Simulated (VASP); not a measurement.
Ti: elastic constants with LDA

The system is Ti.

```
Ti
1.0
     0.00000    2.03000    2.03000
     2.03000    0.00000    2.03000
     2.03000    2.03000    0.00000
Ti
1
Direct
  0.00000 0.00000 0.00000
```

This isn't the form of Ti at room conditions, which is hcp.

```json
{"Program": "VASP 6.6.1", "Task": "elastic constants", "Functional": "LDA", "Potentials or basis": "VASP PAW LDA potentials, release 64 (Ti_sv)", "Cutoff": "600 eV", "k mesh": "8 × 8 × 8", "Occupations": "fermi-dirac, width 0.05 eV", "Spin": "no spin polarisation", "Dipole correction": "no", "Ions in elastic constants": "relaxed", "Further INCAR settings": "ALGO = Normal; EDIFF = 1e-08; IBRION = 6; POTIM = 0.015; NSW = 1; ISIF = 3"}
```

```
Elastic constants C11, C12, C44 : 133, 84, 30 GPa
Voigt bulk modulus              : 101 GPa
```

Elastic tensor in Voigt notation (GPa, in the Cartesian axes of the cell as first typed):
```
133  84  84   0   0   0
 84 133  84   0   0   0
 84  84 133   0   0   0
  0   0   0  30   0   0
  0   0   0   0  30   0
  0   0   0   0   0  30
```

Clamped-ion elastic tensor (GPa):
```
133  84  84   0   0   0
 84 133  84   0   0   0
 84  84 133   0   0   0
  0   0   0  30   0   0
  0   0   0   0  30   0
  0   0   0   0   0  30
```

Run time: 2.8 min on 1 thread of Intel Xeon 8259CL, with other jobs on the host, peak memory 0.19 GiB.

Pressure term: the cell is under a tension of 5.1 GPa (a pressure of −5.1 GPa), the mean of the first three numbers on OUTCAR's first "in kB" line. By the convention of its IBRION = 6 tables, VASP leaves the pressure out of the nine constants of the upper-left block (C11, C12, …, C33). The slopes of stress against strain, which give the moduli and decide stability, include it. So 5.1 GPa was taken from those nine, and the others, such as C44, are unchanged. That makes C11 133 GPa in place of 138, and the Voigt bulk modulus 101 GPa in place of 106.

Caveat: the cell is under stress, which shifts elastic constants.
